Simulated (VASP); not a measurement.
Runs of VASP 6.6.1 on NaCl. The structure is that of space group Fm-3m (No. 225), or close to it. The cells are those of the table. 

| task | cell | k mesh | gap on the mesh (eV) | pressure (GPa) |
| --- | --- | --- | --- | --- |
| relaxation of cell and atoms | relaxed to 30 GPa from a = 3.974 Å, angles 60.0°, 2 atoms | 8 × 8 × 8 | (b) | 30.0 |
| single point | a = 3.447 Å, angles 60.0°, 2 atoms | 8 × 8 × 8 | 7.64 | 29.7 |
| single point | a = 3.561 Å, angles 60.0°, 2 atoms | 12 × 12 × 12 | 7.68 | 17.7 |
| single point | a = 3.272 Å, angles 60.0°, 2 atoms | 12 × 12 × 12 | (a) | 59.8 |
| single point | a = 3.347 Å, angles 60.0°, 2 atoms | 12 × 12 × 12 | 7.29 | 45.0 |

Alike in all rows: level r2SCAN+rVV10; potentials or basis VASP PAW PBE potentials, release 64 (Na_pv, Cl); no spin polarisation; cutoff (eV) 550; smearing gaussian 0.02 eV.

Task: Estimate the missing entries.

Result: (a) 6.97; (b) 7.63.

Caveats: the PAW data sets were made with another functional, which shifts forces and pressure a little; the cell stands under pressure (at least some runs); the cell is relaxed towards a set pressure, so the run minimises the enthalpy, not the energy (at least some runs).

A k mesh can miss the band edges.

Run times: 5 timed runs behind this (inputs of 2 atoms) took 2.2 to 11 min of wall time each (median 5.6 min), on one MPI rank of Intel Xeon (Emerald Rapids) or Intel Xeon 8481C. Launch command: `mpirun -np 1 vasp_std > vasp.out`. The hosts were shared with other jobs, which can slow a run.
